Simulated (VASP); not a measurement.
# Si5C4 in VASP: single point with PBE

Aim: the single point of Si5C4 with PBE.

All numbers are computed with VASP 6.6.1; they aren't measurements. Logs are shortened: lines on timing, memory, paths and dates and some standing lists are left out, and cuts for length are marked.

## Step 1: The cell of the first run

The cell holds a slab with vacuum, 9 atoms: a = 3.092 Å, b = 5.074 Å, c = 18.969 Å, α = 90.00°, β = 90.00°, γ = 90.00°.

## Step 2: Single point, PBE, collinear spin

Contents of INCAR:

```
PREC = Accurate ; ENCUT = 640
EDIFF = 1E-6 ; ISMEAR = 0
SIGMA = 0.05 ; LREAL = F
LASPH = T ; NELM = 300
ALGO = Normal ; ISIF = 2
LWAVE = F ; LCHARG = F
ISPIN = 2 ; MAGMOM = 0 0 0 0 2 0 0 0 0
LORBIT = 11 ; LDIPOL = T
IDIPOL = 3 ; DIPOL = 0.5 0.5 0.324
GGA = PE ; NBANDS = 32
GGA_COMPAT = F ; NELMDL = -8
AMIX = 0.1 ; BMIX = 1E-4
AMIX_MAG = 0.4 ; BMIX_MAG = 1E-4
KPAR = 4
```

Contents of KPOINTS:

```
regular mesh
0
Gamma
  9 5 1
```

Contents of POSCAR:

```
Si5C4
1.0
    3.0920147377      0.0000000000      0.0000000000
    0.0000000000      5.0738209500      0.0000000000
    0.0000000000      0.0000000000     18.9686852044
Si C
5 4
Direct
    0.0000000000      0.9954360498      0.2108738669
    0.5000000000      0.4954360498      0.2579297257
    0.5000000000      0.9936729075      0.3565277077
    0.0000000000      0.4650510040      0.3853429996
    0.0000000000      0.9571536666      0.4892122603
    0.0000000000      0.6195639502      0.2108738669
    0.5000000000      0.1195639502      0.2579297257
    0.5000000000      0.6250368441      0.3569005348
    0.0000000000      0.1238203333      0.3937376325
```

Potentials or basis: VASP PAW PBE potentials, release 64 (Si, C).

Command:

```
$ cat potpaw_PBE.64/Si/POTCAR potpaw_PBE.64/C/POTCAR > POTCAR
$ mpirun -np 4 vasp_std > vasp.out
```

OUTCAR:

```text
PREC = Accurate
   ENCUT = 640
   EDIFF = 1E-6
   ISMEAR = 0
   LREAL = F
   LASPH = T
   NELM = 300
   ISIF = 2
   ISPIN = 2
   LORBIT = 11
   GGA = PE
   NELMDL = -8
   AMIX = 0.1
   AMIX_MAG = 0.4

 ion  position               nearest neighbor table
   1  0.000  0.995  0.211-   7 1.89   7 1.89   6 1.91   2 3.10   2 3.10   2 3.10   2 3.10
   2  0.500  0.495  0.258-   6 1.89   6 1.89   7 1.91   8 1.99   4 2.87   4 2.87   1 3.10   1 3.10
                             1 3.10   1 3.10   3 3.14
   3  0.500  0.994  0.357-   9 1.82   9 1.82   8 1.87   7 1.98   4 2.90   4 2.90   5 2.96   5 2.96
                             4 3.14   4 3.14   2 3.14
   4  0.000  0.465  0.385-   9 1.74   8 1.83   8 1.83   2 2.87   2 2.87   3 2.90   3 2.90   3 3.14
                             3 3.14
   5  0.000  0.957  0.489-   9 2.00   3 2.96   3 2.96
   6  0.000  0.620  0.211-   2 1.89   2 1.89   1 1.91
   7  0.500  0.120  0.258-   1 1.89   1 1.89   2 1.91   3 1.98
   8  0.500  0.625  0.357-   4 1.83   4 1.83   3 1.87   2 1.99
   9  0.000  0.124  0.394-   4 1.74   3 1.82   3 1.82   5 2.00

  LATTYP: Found a simple orthorhombic cell.
 ALAT       =     3.0920147377
 B/A-ratio  =     1.6409433267
 C/A-ratio  =     6.1347331153

  Lattice vectors:

 A1 = (   3.0920147377,   0.0000000000,   0.0000000000)
 A2 = (   0.0000000000,   5.0738209500,   0.0000000000)
 A3 = (   0.0000000000,   0.0000000000,  18.9686852044)

Analysis of symmetry for initial positions (statically):
=====================================================================
 Subroutine PRICEL returns:
 Original cell was already a primitive cell.

 Routine SETGRP: Setting up the symmetry group for a
 simple orthorhombic supercell.

 Subroutine GETGRP returns: Found  2 space group operations
 (whereof  2 operations were pure point group operations)
 out of a pool of  8 trial point group operations.

The static configuration has the point symmetry C_1h.

Analysis of symmetry for dynamics (positions and initial velocities):
=====================================================================
 Subroutine PRICEL returns:
 Original cell was already a primitive cell.

 Routine SETGRP: Setting up the symmetry group for a
 simple orthorhombic supercell.

 Subroutine GETGRP returns: Found  2 space group operations
 (whereof  2 operations were pure point group operations)
 out of a pool of  8 trial point group operations.

The dynamic configuration has the point symmetry C_1h.

Analysis of structural, dynamic, and magnetic symmetry:
=====================================================================
 Subroutine PRICEL returns:
 Original cell was already a primitive cell.

 Routine SETGRP: Setting up the symmetry group for a
 simple orthorhombic supercell.

 Subroutine GETGRP returns: Found  2 space group operations
 (whereof  2 operations were pure point group operations)
 out of a pool of  8 trial point group operations.

The overall configuration has the point symmetry C_1h.

 Subroutine INISYM returns: Found  2 space group operations
 (whereof  2 operations are pure point group operations),
 and found     1 'primitive' translations

----------------------------------------------------------------------------------------

                                     Primitive cell

  volume of cell :     297.5870

  direct lattice vectors                    reciprocal lattice vectors
     3.092014738  0.000000000  0.000000000     0.323413724  0.000000000  0.000000000
     0.000000000  5.073820950  0.000000000     0.000000000  0.197090124  0.000000000
     0.000000000  0.000000000 18.968685204     0.000000000  0.000000000  0.052718467

  length of vectors
     3.092014738  5.073820950 18.968685204     0.323413724  0.197090124  0.052718467

  position of ions in fractional coordinates (direct lattice)
     0.000000000  0.995436050  0.210873867
     0.500000000  0.495436050  0.257929726
     0.500000000  0.993672907  0.356527708
     0.000000000  0.465051004  0.385343000
     0.000000000  0.957153667  0.489212260
     0.000000000  0.619563950  0.210873867
     0.500000000  0.119563950  0.257929726
     0.500000000  0.625036844  0.356900535
     0.000000000  0.123820333  0.393737632

  ion indices of the primitive-cell ions
   primitive index   ion index
[... 68 lines left out ...]
   LASPH  =      T    aspherical Exc in radial PAW
   ENCUT  =  640.0 eV  47.04 Ry    6.86 a.u.   6.38 10.47 39.13*2*pi/ulx,y,z
   NELM   =    300;   NELMIN=  2; NELMDL= -8     # of ELM steps
   EDIFF  = 0.1E-05   stopping-criterion for ELM
   LREAL  =      F    real-space projection
   EDIFFG = 0.1E-04   stopping-criterion for IOM
   NSW    =      0    number of steps for IOM
   IBRION =     -1    ionic relax: 0-MD 1-quasi-New 2-CG
   NFREE  =      0    steps in history (QN), initial steepest desc. (CG)
   ISIF   =      2    stress and relaxation
   ISYM   =      2    0-nonsym 1-usesym 2-fastsym
   POTIM  = 0.5000    time-step for ionic-motion
   TEBEG  =    0.0;   TEEND  =   0.0 temperature during run
   PSTRESS=    0.0 pullay stress
   NELECT =      36.0000    total number of electrons
   NUPDOWN=      -1.0000    fix difference up-down
   EMIN   =  10.00;   EMAX   =-10.00  energy-range for DOS
   EFERMI =   0.00;   METHOD = LEGACY
   ISMEAR =     0;   SIGMA  =   0.05  broadening in eV -4-tet -1-fermi 0-gaus
   EFERMI_NEDOS =   21; number of points for ismear=-14 and -15
   IALGO  =     38    algorithm
   IMIX   =      4    mixing-type and parameters
     AMIX     =   0.10;   BMIX     =  0.00
     AMIX_MAG =   0.40;   BMIX_MAG =  0.00
  volume/ion in A,a.u.               =      33.07       223.14
  Fermi-wavevector in a.u.,A,eV,Ry     =   0.809663  1.530041  8.919359  0.655554
  Thomas-Fermi vector in A             =   1.918696
   LORBIT       =     11    0 simple, 1 ext, 2 COOP (PROOUT), +10 PAW based schemes
   GGA     = PE    functional components
   LHFCALC =     F    Hartree Fock is set to
   AEXX    =    0.0000 exact exchange contribution
   IVDW    =     0    specifies the selected vdW correction
   LEPSILON=     F    determine dielectric tensor
   LRPA    =     F    only Hartree local field effects (RPA)
 spin polarized calculation
 Gauss-broadening in eV      SIGMA  =   0.05
  energy-cutoff  :      640.00
  volume of cell :      297.59
 maximum number of plane-waves:     11015
 NGX is ok and might be reduce to    28

 dipolmoment           0.000000      0.000000      0.003626 electrons x Angstroem

 number of electron      36.0000000 magnetization       0.4822603

 dipolmoment           0.000000      0.000000     -0.010621 electrons x Angstroem

 Free energy of the ion-electron system (eV)
  ---------------------------------------------------
  ext. energy  EPLUGINS =         0.00000000
  ---------------------------------------------------
  free energy    TOTEN  =       -59.27737876 eV

  energy without entropy =      -59.27413090  energy(sigma->0) =      -59.27575483

 E-fermi :  -0.0737     XC(G=0):  -4.8058

 val. band max:       -0.0832485297   @ k =   0.3333   0.0000   0.0000
 cond. band min:      -0.0697725280   @ k =   0.0000   0.2000   0.0000
 fundamental gap:      0.0134760017
 Fermi energy:        -0.0736595133

 spin component 1

 k-point     1 :       0.0000    0.0000    0.0000
  band No.  band energies     occupation
      1     -16.5345      1.00000
      2     -14.3052      1.00000
      3     -13.1598      1.00000
      4     -11.0983      1.00000
      5      -9.9572      1.00000
      6      -8.8105      1.00000
[... 484 lines left out ...]
     29       5.9323      0.00000
     30       6.2163      0.00000
 Fermi energy:        -0.0736595133

 spin component 2

 k-point     1 :       0.0000    0.0000    0.0000
  band No.  band energies     occupation
      1     -16.5043      1.00000
      2     -14.2781      1.00000
      3     -13.1301      1.00000
      4     -11.1164      1.00000
      5      -9.9251      1.00000
      6      -8.7112      1.00000
[... 484 lines left out ...]
     29       6.0265      0.00000
     30       6.2885      0.00000
 [bands above 30 left out]

------------------------ aborting loop because EDIFF is reached ----------------------------------------

 vacuum level on the upper side and lower side of the slab       (xc-potential included)        -0.146         0.000

  FORCE on cell =-STRESS in cart. coord.  units (eV):
  Direction    XX          YY          ZZ          XY          YZ          ZX
  --------------------------------------------------------------------------------------
  -------------------------------------------------------------------------------------
  Total        0.9882008     -1.0678750     -1.3729031      0.0000000      0.0524912      0.0000000
  in kB        5.3203703     -5.7493279     -7.3915673      0.0000000      0.2826069      0.0000000
  external PRESSURE =      -2.6068416 kB  Pullay stress =       0.0000000 kB

 VOLUME and BASIS-vectors are now :
 -----------------------------------------------------------------------------
  energy-cutoff  :      640.00
  volume of cell :      297.59
      direct lattice vectors                 reciprocal lattice vectors
     3.092014738  0.000000000  0.000000000     0.323413724  0.000000000  0.000000000
     0.000000000  5.073820950  0.000000000     0.000000000  0.197090124  0.000000000
     0.000000000  0.000000000 18.968685204     0.000000000  0.000000000  0.052718467

 POSITION                                       TOTAL-FORCE (eV/Angst)
 -----------------------------------------------------------------------------------
      0.00000      5.05066      4.00000         0.000000     -1.893464      1.605910
      1.54601      2.51375      4.89259         0.000000      0.801037     -2.704385
      1.54601      5.04172      6.76286         0.000000     -0.757245     -2.276303
      0.00000      2.35959      7.30945         0.000000      2.959499      1.533672
      0.00000      4.85643      9.27971         0.000000     -0.284274      0.010512
      0.00000      3.14356      4.00000         0.000000      1.081087      1.476601
      1.54601      0.60665      4.89259         0.000000      0.249516     -0.208746
      1.54601      3.17133      6.76993         0.000000     -0.562222     -0.756493
      0.00000      0.62824      7.46869         0.000000     -1.593935      1.319232
 -----------------------------------------------------------------------------------
    total drift:                               -0.000000     -0.000441      0.000349

  FREE ENERGIE OF THE ION-ELECTRON SYSTEM (eV)
  ---------------------------------------------------
  free  energy   TOTEN  =       -59.2773787607 eV

  energy  without entropy=      -59.2741309040  energy(sigma->0) =      -59.27575483

 vacuum level on the upper side and lower side of the slab         4.539         4.693

 total charge

# of ion       s       p       d       tot
------------------------------------------
    1        0.747   0.871   0.000   1.618
    2        0.710   0.924   0.000   1.634
    3        0.713   0.965   0.000   1.678
    4        0.739   0.984   0.000   1.724
    5        0.882   0.641   0.000   1.523
    6        0.857   1.528   0.000   2.384
    7        0.844   1.639   0.000   2.483
    8        0.848   1.691   0.000   2.539
    9        0.855   1.757   0.000   2.611
--------------------------------------------------
tot          7.194  11.000   0.000  18.194

 magnetization (x)

# of ion       s       p       d       tot
------------------------------------------
    1        0.022   0.063   0.000   0.086
    2        0.002   0.008   0.000   0.009
    3        0.002   0.006   0.000   0.008
    4        0.004   0.024   0.000   0.028
    5        0.002   0.042   0.000   0.044
    6       -0.002  -0.028   0.000  -0.030
    7        0.002   0.006   0.000   0.007
    8        0.002   0.006   0.000   0.008
    9        0.001   0.007   0.000   0.008
--------------------------------------------------
tot          0.035   0.134   0.000   0.169
```

It took 3.6 min on 4 MPI ranks of Intel Xeon 6975P-C (Granite Rapids), shared host; peak memory 0.76 GiB.

What came out:

```yaml
Free_energy: -59.2774 eV
Largest_force: 3.333 eV/Å
Net_moment: 0.48 μB per cell
Site_moments: Si +0.09, +0.01, +0.03, +0.04 (each value once); C -0.03, +0.01 (each value once) μB
Valence_electrons_inside_the_program's_atomic_spheres: Si 1.62, 1.63, 1.68, 1.72, 1.52; C 2.38, 2.48, 2.54, 2.61
```

Forces on the atoms (eV/Å):
```
Si   0.000 -1.893  1.606
Si   0.000  0.801 -2.704
Si   0.000 -0.757 -2.276
Si   0.000  2.959  1.534
Si   0.000 -0.284  0.011
C    0.000  1.081  1.477
C    0.000  0.250 -0.209
C    0.000 -0.562 -0.756
C    0.000 -1.594  1.319
```

Caveat: a moment this small can come from the mesh or the smearing.
